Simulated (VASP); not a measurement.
# ZrS2 in VASP: single point with PBE+D3(BJ)

Aim: the single point of ZrS2 with PBE+D3(BJ).

Program: VASP 6.6.1. These are calculated values, not measurements. Logs are shortened: lines on timing, memory, paths and dates and some standing lists are left out, and cuts for length are marked.

### Step 1. The cell of the first run

The cell holds a slab with vacuum, 9 atoms: a = 6.251 Å, b = 6.251 Å, c = 21.100 Å, α = 90.00°, β = 90.00°, γ = 120.00°.

### Step 2. Single point, PBE+D3(BJ)

Contents of INCAR:

```
  PREC = Accurate
  ENCUT = 400
  EDIFF = 1E-6
  ISMEAR = 0
  SIGMA = 0.04
  LREAL = F
  LASPH = T
  NELM = 120
  ALGO = Normal
  ISIF = 2
  LWAVE = F
  LCHARG = F
  LDIPOL = T
  IDIPOL = 3
  DIPOL = 0.5 0.5 0.424
  GGA = PE
  IVDW = 12
  NBANDS = 46
  GGA_COMPAT = F
  NELMDL = -8
```

Contents of KPOINTS:

```
regular mesh
0
Gamma
  6 6 1
```

Contents of POSCAR:

```
ZrS2
1.0
    0.0000000000      6.2509231511      0.0000000000
   -5.4134582151     -3.1254615264      0.0000000000
    0.0000000000      0.0000000000     21.1000000000
S Zr
6 3
Direct
    0.6666670000      0.6666670000      0.3533432688
    0.3344800312      1.0004075067      0.3536377730
    1.0012811657      0.3325691201      0.3537234433
    0.3355574556      0.3337839248      0.4939811559
    1.0001032382      0.6665482954      0.4933021933
    0.6672055054      0.9993840069      0.4936296481
    0.3346364741      0.6668730281      0.4234817183
    0.0001707069     -0.0008896553      0.4235081114
    0.6678399190      0.3336178215      0.4233408585
```

Potentials or basis: VASP PAW PBE potentials, release 64 (S, Zr_sv).

On the command line:

```bash
$ cat potpaw_PBE.64/S/POTCAR potpaw_PBE.64/Zr_sv/POTCAR > POTCAR
$ mpirun -np 1 vasp_std > vasp.out
```

OUTCAR:

```text
PREC = Accurate
   ENCUT = 400
   EDIFF = 1E-6
   ISMEAR = 0
   LREAL = F
   LASPH = T
   NELM = 120
   ISIF = 2
   GGA = PE
   IVDW = 12
   NELMDL = -8
 IVDW          = 12

 ion  position               nearest neighbor table
   1  0.667  0.667  0.353-   7 2.55   8 2.55   9 2.56
   2  0.334  0.000  0.354-   9 2.55   7 2.55   8 2.55
   3  0.001  0.333  0.354-   8 2.55   9 2.55   7 2.55
   4  0.336  0.334  0.494-   9 2.56   7 2.56   8 2.57
   5  0.000  0.667  0.493-   8 2.55   9 2.55   7 2.56
   6  0.667  0.999  0.494-   7 2.55   8 2.55   9 2.56
   7  0.335  0.667  0.423-   1 2.55   6 2.55   2 2.55   3 2.55   5 2.56   4 2.56   8 3.60   9 3.61
                             8 3.61   9 3.61   9 3.61   8 3.61
   8  0.000  0.999  0.424-   5 2.55   3 2.55   2 2.55   1 2.55   6 2.55   4 2.57   9 3.60   7 3.60
                             7 3.61   9 3.61   9 3.61   7 3.61
   9  0.668  0.334  0.423-   5 2.55   2 2.55   3 2.55   1 2.56   4 2.56   6 2.56   8 3.60   7 3.61
                             7 3.61   7 3.61   8 3.61   8 3.61

  LATTYP: Found a hexagonal cell.
 ALAT       =     6.2509231511
 C/A-ratio  =     3.3755014243

  Lattice vectors:

 A1 = (   0.0000000000,   6.2509231511,   0.0000000000)
 A2 = (  -5.4134582151,  -3.1254615264,   0.0000000000)
 A3 = (   0.0000000000,   0.0000000000,  21.1000000000)

Analysis of symmetry for initial positions (statically):
=====================================================================
 Subroutine PRICEL returns:
 Original cell was already a primitive cell.

 Routine SETGRP: Setting up the symmetry group for a
 hexagonal supercell.

 Subroutine GETGRP returns: Found  1 space group operations
 (whereof  1 operations were pure point group operations)
 out of a pool of 24 trial point group operations.

The static configuration has the point symmetry C_1 .

Analysis of symmetry for dynamics (positions and initial velocities):
=====================================================================
 Subroutine PRICEL returns:
 Original cell was already a primitive cell.

 Routine SETGRP: Setting up the symmetry group for a
 hexagonal supercell.

 Subroutine GETGRP returns: Found  1 space group operations
 (whereof  1 operations were pure point group operations)
 out of a pool of 24 trial point group operations.

The dynamic configuration has the point symmetry C_1 .

 Subroutine INISYM returns: Found  1 space group operations
 (whereof  1 operations are pure point group operations),
 and found     1 'primitive' translations

----------------------------------------------------------------------------------------

                                     Primitive cell

  volume of cell :     714.0052

  direct lattice vectors                    reciprocal lattice vectors
     0.000000000  6.250923151  0.000000000    -0.092362400  0.159976371  0.000000000
    -5.413458215 -3.125461526  0.000000000    -0.184724803  0.000000000  0.000000000
     0.000000000  0.000000000 21.100000000     0.000000000  0.000000000  0.047393365

  length of vectors
     6.250923151  6.250923100 21.100000000     0.184724801  0.184724803  0.047393365

  position of ions in fractional coordinates (direct lattice)
     0.666667000  0.666667000  0.353343269
     0.334480031  0.000407507  0.353637773
     0.001281166  0.332569120  0.353723443
     0.335557456  0.333783925  0.493981156
     0.000103238  0.666548295  0.493302193
     0.667205505  0.999384007  0.493629648
     0.334636474  0.666873028  0.423481718
     0.000170707  0.999110345  0.423508111
     0.667839919  0.333617821  0.423340858

  ion indices of the primitive-cell ions
   primitive index   ion index
                 1           1
                 2           2
                 3           3
                 4           4
                 5           5
                 6           6
                 7           7
                 8           8
                 9           9

----------------------------------------------------------------------------------------

 KPOINTS: regular mesh

Automatic generation of k-mesh.
 Grid dimensions read from file:
 generate k-points for:    6    6    1

 Generating k-lattice:

  Cartesian coordinates                     Fractional coordinates (reciprocal lattice)
    -0.015393733  0.026662728  0.000000000     0.166666667 -0.000000000  0.000000000
    -0.030787467  0.000000000  0.000000000     0.000000000  0.166666667  0.000000000
     0.000000000  0.000000000  0.047393365     0.000000000  0.000000000  1.000000000

  Length of vectors
     0.030787467  0.030787467  0.047393365

  Shift w.r.t. Gamma in fractional coordinates (k-lattice)
     0.000000000  0.000000000  0.000000000

 Subroutine IBZKPT returns following result:
 ===========================================

 Found     20 irreducible k-points:

 Following reciprocal coordinates:
            Coordinates               Weight
  0.000000  0.000000  0.000000      1.000000
  0.166667 -0.000000  0.000000      2.000000
  0.000000  0.166667  0.000000      2.000000
 -0.166667  0.166667  0.000000      2.000000
  0.333333  0.000000  0.000000      2.000000
  0.000000  0.333333  0.000000      2.000000
[... 12 lines left out ...]
  0.500000 -0.166667  0.000000      2.000000
  0.333333  0.333333  0.000000      2.000000
   k-points           NKPTS =     20   k-points in BZ     NKDIM =     20   number of bands    NBANDS=     46
   number of dos      NEDOS =    301   number of ions     NIONS =      9
   total plane-waves  NPLWV = 246960
   dimension x,y,z NGX =    42 NGY =   42 NGZ =  140
   dimension x,y,z NGXF=    84 NGYF=   84 NGZF=  280
   ions per type =               6   3
   NGX,Y,Z   is equivalent  to a cutoff of  11.17, 11.17, 11.03 a.u.
   NGXF,Y,Z  is equivalent  to a cutoff of  22.34, 22.34, 22.06 a.u.
 SYSTEM =  unknown system
   PREC   = accura    normal or accurate (medium, high low for compatibility)
   ISTART =      0    job   : 0-new  1-cont  2-samecut
   ICHARG =      2    charge: 1-file 2-atom 10-const
   ISPIN  =      1    spin polarized calculation?
   LNONCOLLINEAR =      F non collinear calculations
   LSORBIT =      F    spin-orbit coupling
   LASPH  =      T    aspherical Exc in radial PAW
   ENCUT  =  400.0 eV  29.40 Ry    5.42 a.u.  10.19 10.19 34.41*2*pi/ulx,y,z
   NELM   =    120;   NELMIN=  2; NELMDL= -8     # of ELM steps
   EDIFF  = 0.1E-05   stopping-criterion for ELM
   LREAL  =      F    real-space projection
   EDIFFG = 0.1E-04   stopping-criterion for IOM
   NSW    =      0    number of steps for IOM
   IBRION =     -1    ionic relax: 0-MD 1-quasi-New 2-CG
   NFREE  =      0    steps in history (QN), initial steepest desc. (CG)
   ISIF   =      2    stress and relaxation
   ISYM   =      2    0-nonsym 1-usesym 2-fastsym
   POTIM  = 0.5000    time-step for ionic-motion
   TEBEG  =    0.0;   TEEND  =   0.0 temperature during run
   PSTRESS=    0.0 pullay stress
   NELECT =      72.0000    total number of electrons
   NUPDOWN=      -1.0000    fix difference up-down
   EMIN   =  10.00;   EMAX   =-10.00  energy-range for DOS
   EFERMI =   0.00;   METHOD = LEGACY
   ISMEAR =     0;   SIGMA  =   0.04  broadening in eV -4-tet -1-fermi 0-gaus
   EFERMI_NEDOS =   21; number of points for ismear=-14 and -15
   IALGO  =     38    algorithm
   IMIX   =      4    mixing-type and parameters
     AMIX     =   0.40;   BMIX     =  1.00
     AMIX_MAG =   1.60;   BMIX_MAG =  1.00
  volume/ion in A,a.u.               =      79.33       535.37
  Fermi-wavevector in a.u.,A,eV,Ry     =   0.761995  1.439961  7.900028  0.580636
  Thomas-Fermi vector in A             =   1.861358
   LORBIT       =      0    0 simple, 1 ext, 2 COOP (PROOUT), +10 PAW based schemes
   GGA     = PE    functional components
   LHFCALC =     F    Hartree Fock is set to
   AEXX    =    0.0000 exact exchange contribution
   IVDW    =    12    specifies the selected vdW correction
   LEPSILON=     F    determine dielectric tensor
   LRPA    =     F    only Hartree local field effects (RPA)
 non-spin polarized calculation
 Gauss-broadening in eV      SIGMA  =   0.04
  energy-cutoff  :      400.00
  volume of cell :      714.01
 maximum number of plane-waves:     13004
 NGX is ok and might be reduce to    42
   NGX = 21   NGY = 21   NGZ = 69

 dipolmoment           0.000000      0.000000     -0.000000 electrons x Angstroem

 number of electron      72.0000005 magnetization

 dipolmoment           0.000000      0.000000      0.004026 electrons x Angstroem

 Free energy of the ion-electron system (eV)
  ---------------------------------------------------
  ext. energy  EPLUGINS =         0.00000000
  ---------------------------------------------------
  free energy    TOTEN  =       -64.21039619 eV

  energy without entropy =      -64.21039619  energy(sigma->0) =      -64.21039619

 E-fermi :  -2.9337     XC(G=0):  -3.1682

 val. band max:       -3.2012154180   @ k =   0.0000   0.0000   0.0000
 cond. band min:      -2.2368305334   @ k =   0.0000   0.5000   0.0000
 fundamental gap:      0.9643848846
 Fermi energy:        -2.9337206048

 k-point     1 :       0.0000    0.0000    0.0000
  band No.  band energies     occupation
      1     -52.0482      2.00000
      2     -52.0222      2.00000
      3     -52.0212      2.00000
      4     -30.1670      2.00000
      5     -30.1656      2.00000
      6     -30.1639      2.00000
[... 38 lines left out ...]
     45      -0.0527      0.00000
     46       1.9769      0.00000

 k-point     2 :       0.1667   -0.0000    0.0000
  band No.  band energies     occupation
      1     -52.0461      2.00000
      2     -52.0233      2.00000
      3     -52.0222      2.00000
      4     -30.2135      2.00000
      5     -30.1997      2.00000
      6     -30.1208      2.00000
[... 874 lines left out ...]
 k-point    20 :       0.3333    0.3333    0.0000
  band No.  band energies     occupation
      1     -52.0314      2.00000
      2     -52.0307      2.00000
      3     -52.0296      2.00000
      4     -30.1878      2.00000
      5     -30.1859      2.00000
      6     -30.1830      2.00000
[... 38 lines left out ...]
     45       0.2908      0.00000
     46       2.0476      0.00000

------------------------ aborting loop because EDIFF is reached ----------------------------------------

 vacuum level on the upper side and lower side of the slab       (xc-potential included)        -0.112        -0.135

 Edisp (eV)   -2.25660

 E8    (eV) :    -1.0234

  FORCE on cell =-STRESS in cart. coord.  units (eV):
  Direction    XX          YY          ZZ          XY          YZ          ZX
  --------------------------------------------------------------------------------------
  -------------------------------------------------------------------------------------
  Total       2.05311     2.06580    -0.13681     0.00061    -0.02427     0.00315
  in kB       4.60703     4.63551    -0.30699     0.00136    -0.05445     0.00706
  external pressure =        2.98 kB  Pullay stress =        0.00 kB

 VOLUME and BASIS-vectors are now :
 -----------------------------------------------------------------------------
  energy-cutoff  :      400.00
  volume of cell :      714.01
      direct lattice vectors                 reciprocal lattice vectors
     0.000000000  6.250923151  0.000000000    -0.092362400  0.159976371  0.000000000
    -5.413458215 -3.125461526  0.000000000    -0.184724803  0.000000000  0.000000000
     0.000000000  0.000000000 21.100000000     0.000000000  0.000000000  0.047393365

 POSITION                                       TOTAL-FORCE (eV/Angst)
 -----------------------------------------------------------------------------------
     -3.60897      2.08364      7.45554         0.002624      0.034039     -0.008776
     -0.00221      2.08954      7.46176         0.018860     -0.006916     -0.034187
     -1.80035     -1.03142      7.46356        -0.022230     -0.018069     -0.044855
     -1.80693      1.05432     10.42300         0.022841     -0.042134     -0.099373
     -3.60833     -2.08263     10.40868         0.004503      0.035771      0.037024
     -5.41012      1.04711     10.41559        -0.025923     -0.000199     -0.018857
     -3.61009      0.00750      8.93546         0.040909     -0.004544      0.061456
     -5.40864     -3.12161      8.93602        -0.077085      0.031399      0.059980
     -1.80603      3.13191      8.93249         0.035502     -0.029346      0.047588
 -----------------------------------------------------------------------------------
    total drift:                               -0.000032     -0.000068     -0.001187

  FREE ENERGIE OF THE ION-ELECTRON SYSTEM (eV)
  ---------------------------------------------------
  free  energy   TOTEN  =       -66.4669919384 eV

  energy  without entropy=      -66.4669919384  energy(sigma->0) =      -66.46699194

 vacuum level on the upper side and lower side of the slab         3.030         3.006
```

Run time: 18 min. Hardware: 1 thread of AMD EPYC 7R43 (Zen 3), shared host; peak memory 0.7 GiB.

Results:

```
Free energy                : -66.4670 eV
Largest force              : 0.110 eV/Å
Band gap on the k mesh     : 0.96 eV
Dispersion energy per atom : -0.251 eV
```

Forces in eV/Å, atoms in the order of the input:
```
S    0.003  0.034 -0.009
S    0.019 -0.007 -0.034
S   -0.022 -0.018 -0.045
S    0.023 -0.042 -0.099
S    0.005  0.036  0.037
S   -0.026  0.000 -0.019
Zr   0.041 -0.005  0.061
Zr  -0.077  0.031  0.060
Zr   0.036 -0.029  0.048
```

Levels at points of the mesh, in eV from the valence-band top:
```tsv
k point	band 33	band 34	band 35	band 36	band 37	band 38	band 39	band 40
(0.00, 0.00, 0.00)	-1.68	-1.01	0.00	0.00	1.67	1.67	2.45	2.51
(0.50, 0.00, 0.00)	-1.28	-0.92	-0.62	-0.61	0.97	2.03	2.04	2.29
(0.00, 0.50, 0.00)	-1.28	-0.92	-0.62	-0.61	0.96	2.04	2.04	2.29
(0.50, 0.50, 0.00)	-1.28	-0.92	-0.62	-0.62	0.97	2.03	2.04	2.29
```
